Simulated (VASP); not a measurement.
# TiN (Fm-3m) in VASP: single point with PBE+D3(BJ)

Aim: the single point of TiN with PBE+D3(BJ).

Program: VASP 6.6.1. These are calculated values, not measurements. Logs are shortened: lines on timing, memory, paths and dates and some standing lists are left out, and cuts for length are marked.

## 1. The cell of the first run

It takes space group Fm-3m (No. 225, cubic). The conventional cell has a = 4.205 Å, b = 4.205 Å, c = 4.205 Å, α = 90.00°, β = 90.00°, γ = 90.00°. Ti (site symmetry m-3m) has 6 N at 2.10 Å within 2.8 Å. Within 2.8 Å of N (site symmetry m-3m) lie 6 Ti at 2.10 Å.

## 2. Single point, PBE+D3(BJ)

INCAR reads:

```
PREC = Accurate
ENCUT = 600
EDIFF = 1E-6
ISMEAR = 0
SIGMA = 0.1
LREAL = False
LASPH = True
NELM = 120
ALGO = Normal
ISIF = 2
LWAVE = False
LCHARG = False
GGA = PE
IVDW = 12
NBANDS = 16
GGA_COMPAT = False
```

KPOINTS reads:

```
regular mesh
0
Gamma
  18 18 18
```

POSCAR reads:

```
TiN
1.0
    0.0000000000      2.1027307874      2.1027307874
    2.1027307874      0.0000000000      2.1027307874
    2.1027307874      2.1027307874      0.0000000000
Ti N
1 1
Direct
    0.0000000000      0.0000000000      0.0000000000
    0.5000000000      0.5000000000      0.5000000000
```

Potentials or basis: VASP PAW PBE potentials, release 64 (Ti_sv, N).

Launch:

```sh
$ cat potpaw_PBE.64/Ti_sv/POTCAR potpaw_PBE.64/N/POTCAR > POTCAR
$ mpirun -np 1 vasp_std > vasp.out
```

OUTCAR:

```text
PREC = Accurate
   ENCUT = 600
   EDIFF = 1E-6
   ISMEAR = 0
   LREAL = False
   LASPH = True
   NELM = 120
   ISIF = 2
   GGA = PE
   IVDW = 12
 IVDW          = 12

 ion  position               nearest neighbor table
   1  0.000  0.000  0.000-   2 2.10   2 2.10   2 2.10   2 2.10   2 2.10   2 2.10
   2  0.500  0.500  0.500-   1 2.10   1 2.10   1 2.10   1 2.10   1 2.10   1 2.10

  LATTYP: Found a face centered cubic cell.
 ALAT       =     4.2054615748

  Lattice vectors:

 A1 = (   0.0000000000,   2.1027307874,   2.1027307874)
 A2 = (   2.1027307874,   0.0000000000,   2.1027307874)
 A3 = (   2.1027307874,   2.1027307874,   0.0000000000)

Analysis of symmetry for initial positions (statically):
=====================================================================
 Subroutine PRICEL returns:
 Original cell was already a primitive cell.

 Routine SETGRP: Setting up the symmetry group for a
 face centered cubic supercell.

 Subroutine GETGRP returns: Found 48 space group operations
 (whereof 48 operations were pure point group operations)
 out of a pool of 48 trial point group operations.

The static configuration has the point symmetry O_h .

Analysis of symmetry for dynamics (positions and initial velocities):
=====================================================================
 Subroutine PRICEL returns:
 Original cell was already a primitive cell.

 Routine SETGRP: Setting up the symmetry group for a
 face centered cubic supercell.

 Subroutine GETGRP returns: Found 48 space group operations
 (whereof 48 operations were pure point group operations)
 out of a pool of 48 trial point group operations.

The dynamic configuration has the point symmetry O_h .

 Subroutine INISYM returns: Found 48 space group operations
 (whereof 48 operations are pure point group operations),
 and found     1 'primitive' translations

----------------------------------------------------------------------------------------

                                     Primitive cell

  volume of cell :      18.5944

  direct lattice vectors                    reciprocal lattice vectors
     0.000000000  2.102730787  2.102730787    -0.237786027  0.237786027  0.237786027
     2.102730787  0.000000000  2.102730787     0.237786027 -0.237786027  0.237786027
     2.102730787  2.102730787  0.000000000     0.237786027  0.237786027 -0.237786027

  length of vectors
     2.973710398  2.973710398  2.973710398     0.411857480  0.411857480  0.411857480

  position of ions in fractional coordinates (direct lattice)
[... 79 lines left out ...]
   EDIFF  = 0.1E-05   stopping-criterion for ELM
   LREAL  =      F    real-space projection
   EDIFFG = 0.1E-04   stopping-criterion for IOM
   NSW    =      0    number of steps for IOM
   IBRION =     -1    ionic relax: 0-MD 1-quasi-New 2-CG
   NFREE  =      0    steps in history (QN), initial steepest desc. (CG)
   ISIF   =      2    stress and relaxation
   ISYM   =      2    0-nonsym 1-usesym 2-fastsym
   POTIM  = 0.5000    time-step for ionic-motion
   TEBEG  =    0.0;   TEEND  =   0.0 temperature during run
   PSTRESS=    0.0 pullay stress
   NELECT =      17.0000    total number of electrons
   NUPDOWN=      -1.0000    fix difference up-down
   EMIN   =  10.00;   EMAX   =-10.00  energy-range for DOS
   EFERMI =   0.00;   METHOD = LEGACY
   ISMEAR =     0;   SIGMA  =   0.10  broadening in eV -4-tet -1-fermi 0-gaus
   EFERMI_NEDOS =   21; number of points for ismear=-14 and -15
   IALGO  =     38    algorithm
   IMIX   =      4    mixing-type and parameters
     AMIX     =   0.40;   BMIX     =  1.00
     AMIX_MAG =   1.60;   BMIX_MAG =  1.00
  volume/ion in A,a.u.               =       9.30        62.74
  Fermi-wavevector in a.u.,A,eV,Ry     =   1.588903  3.002592 34.349455  2.524614
  Thomas-Fermi vector in A             =   2.687835
   LORBIT       =      0    0 simple, 1 ext, 2 COOP (PROOUT), +10 PAW based schemes
   GGA     = PE    functional components
   LHFCALC =     F    Hartree Fock is set to
   AEXX    =    0.0000 exact exchange contribution
   IVDW    =    12    specifies the selected vdW correction
   LEPSILON=     F    determine dielectric tensor
   LRPA    =     F    only Hartree local field effects (RPA)
 non-spin polarized calculation
 Gauss-broadening in eV      SIGMA  =   0.10
  energy-cutoff  :      600.00
  volume of cell :       18.59
 maximum number of plane-waves:       636
   NGX = 11   NGY = 11   NGZ = 11

 number of electron      16.9999998 magnetization

 Free energy of the ion-electron system (eV)
  ---------------------------------------------------
  ext. energy  EPLUGINS =         0.00000000
  ---------------------------------------------------
  free energy    TOTEN  =       -19.62298607 eV

  energy without entropy =      -19.61890121  energy(sigma->0) =      -19.62094364

 E-fermi :  11.8048     XC(G=0): -13.1630

 val. band max:       11.7715554936   @ k =  -0.1667   0.1111   0.0000
 cond. band min:      11.8109182665   @ k =   0.1111   0.0556   0.0000
 fundamental gap:      0.0393627730
 Fermi energy:        11.8047704073

 k-point     1 :       0.0000    0.0000    0.0000
  band No.  band energies     occupation
      1     -46.0307      2.00000
      2     -21.9912      2.00000
      3     -21.9912      2.00000
      4     -21.9912      2.00000
      5      -5.4607      2.00000
      6       9.7227      2.00000
[... 433 lines left out ...]
      3     -22.0435      2.00000
      4     -22.0107      2.00000
      5      -4.3765      2.00000
      6       6.2302      2.00000
[... 8 lines left out ...]
     15      24.9555      0.00000
     16      29.1722      0.00000

 [... further k-points ...]

------------------------ aborting loop because EDIFF is reached ----------------------------------------

 Edisp (eV)   -0.96157

 E8    (eV) :    -0.4060

  FORCE on cell =-STRESS in cart. coord.  units (eV):
  Direction    XX          YY          ZZ          XY          YZ          ZX
  --------------------------------------------------------------------------------------
  -------------------------------------------------------------------------------------
  Total       0.04432     0.04432     0.04432    -0.00000     0.00000     0.00000
  in kB       3.81917     3.81917     3.81917    -0.00000     0.00000     0.00000
  external pressure =        3.82 kB  Pullay stress =        0.00 kB

 VOLUME and BASIS-vectors are now :
 -----------------------------------------------------------------------------
  energy-cutoff  :      600.00
  volume of cell :       18.59
      direct lattice vectors                 reciprocal lattice vectors
     0.000000000  2.102730787  2.102730787    -0.237786027  0.237786027  0.237786027
     2.102730787  0.000000000  2.102730787     0.237786027 -0.237786027  0.237786027
     2.102730787  2.102730787  0.000000000     0.237786027  0.237786027 -0.237786027

 POSITION                                       TOTAL-FORCE (eV/Angst)
 -----------------------------------------------------------------------------------
      0.00000      0.00000      0.00000        -0.000000     -0.000000     -0.000000
      2.10273      2.10273      2.10273         0.000000      0.000000      0.000000
 -----------------------------------------------------------------------------------
    total drift:                                0.000000     -0.000000     -0.000000

  FREE ENERGIE OF THE ION-ELECTRON SYSTEM (eV)
  ---------------------------------------------------
  free  energy   TOTEN  =       -20.5845525914 eV

  energy  without entropy=      -20.5804677245  energy(sigma->0) =      -20.58251016
```

stdout:

```text
POSCAR found type information on POSCAR TiN
 POSCAR found :  2 types and       2 ions
 scaLAPACK will be used
 LDA part: xc-table for (Slater+PW92), standard interpolation
 POSCAR, INCAR and KPOINTS ok, starting setup
 FFT: planning ... GRIDC
 FFT: planning ... GRID_SOFT
 FFT: planning ... GRID
 WAVECAR not read
 entering main loop
```

Wall time 67 s (1 thread of Intel Xeon (Emerald Rapids), shared host); peak memory 0.21 GiB.

What came out:

```
Free energy                : -20.5846 eV
Pressure                   : 0.4 GPa
Band gap on the k mesh     : zero (an odd number of electrons rules out a gap without spin polarisation)
Dispersion energy per atom : -0.481 eV
```

Levels at points of the mesh, in eV from the Fermi level:
```tsv
k point	band 7	band 8	band 9	band 10	band 11	band 12
(0.00, 0.00, 0.00)	-2.08	-2.08	-0.64	-0.64	-0.64	0.60
(0.50, 0.00, 0.00)	-5.62	-5.62	1.75	1.75	2.45	5.93
(0.50, 0.50, 0.00)	-3.27	-3.27	-3.18	1.70	2.48	2.48
```

Caveat: an odd number of electrons without spin polarisation forces a metal; a magnetic or distorted state may lie lower.

The gap in the log of VASP goes by the Fermi energy; the results here count the filled bands.